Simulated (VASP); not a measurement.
## CoSi (CsCl type): single point with PBE

The system is CoSi (CsCl type).

```
CELL_PARAMETERS angstrom
2.43610 0.00000 0.00000
0.00000 2.43610 0.00000
0.00000 0.00000 2.43610
ATOMIC_POSITIONS crystal
Co 0.00000 0.00000 0.00000
Si 0.50000 0.50000 0.50000
```

```yaml
Program: VASP 6.6.1
Task: single point
Functional: PBE
Potentials_or_basis: VASP PAW PBE potentials, release 64 (Co, Si)
Cutoff: 520 eV
k_mesh: 16 × 16 × 16
Occupations: fermi-dirac, width 0.05 eV
Spin: no spin polarisation
Dipole_correction: no
Further_INCAR_settings: ALGO = Normal; EDIFF = 1e-06; NBANDS = 14
```

```
Pressure               : 212.4 GPa
Band gap on the k mesh : zero (an odd number of electrons rules out a gap without spin polarisation)
```

Levels at points of the mesh, in eV from the Fermi level:
| k point | band 3 | band 4 | band 5 | band 6 | band 7 | band 8 | band 9 | band 10 | band 11 | band 12 |
| --- | --- | --- | --- | --- | --- | --- | --- | --- | --- | --- |
| (0.00, 0.00, 0.00) | -6.88 | -2.28 | -2.28 | -2.28 | 4.46 | 4.46 | 4.46 | 8.71 | 8.71 | 20.90 |
| (0.50, 0.00, 0.00) | -5.41 | -4.36 | -4.36 | -1.97 | -0.24 | 5.77 | 11.02 | 11.02 | 12.44 | 12.44 |
| (0.50, 0.50, 0.00) | -7.12 | -6.57 | -3.85 | -3.85 | -0.87 | 3.09 | 3.89 | 12.03 | 17.13 | 17.96 |
| (0.50, 0.50, 0.50) | -9.16 | -0.79 | -0.79 | 0.70 | 0.70 | 0.70 | 1.36 | 5.71 | 5.71 | 5.71 |

Wall time 21 s on 1 thread of Intel Xeon 8259CL, with other jobs on the host, peak memory 0.15 GiB.

Caveat: the cell stands under pressure; the run has no spin polarisation. Spin polarisation is off, so any magnetic state and its effect on volume and gap are missing.
